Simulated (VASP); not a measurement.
WS2, 3 atoms in the cell. The cell holds a slab with vacuum, 3 atoms: a = 3.187 Å, b = 3.187 Å, c = 30.833 Å, α = 90.00°, β = 90.00°, γ = 120.00°. 

```yaml
Program: VASP 6.6.1
Task: single point
Functional: PBE
Potentials_or_basis: VASP PAW PBE potentials, release 64 (W_sv, S)
Cutoff: 400 eV
k_mesh: 12 × 12 × 1
Occupations: fermi-dirac, width 0.02 eV
Spin: no spin polarisation
Dipole_correction: yes
Further_INCAR_settings: ALGO = Normal; EDIFF = 1e-06; NBANDS = 20; NELMDL = -8
```

Potentials or basis: VASP PAW PBE potentials, release 64 (W_sv, S).

Command:

```sh
$ cat potpaw_PBE.64/W_sv/POTCAR potpaw_PBE.64/S/POTCAR > POTCAR
$ mpirun -np 1 vasp_std > vasp.out
```

Hardware: 1 thread of Intel Xeon 8259CL, on a shared host.

Estimate the wall time of this run.

It took 3.6 min on 1 thread of Intel Xeon 8259CL, with other jobs on the host, peak memory 0.35 GiB. Counts: scf iterations 25, k points 19.
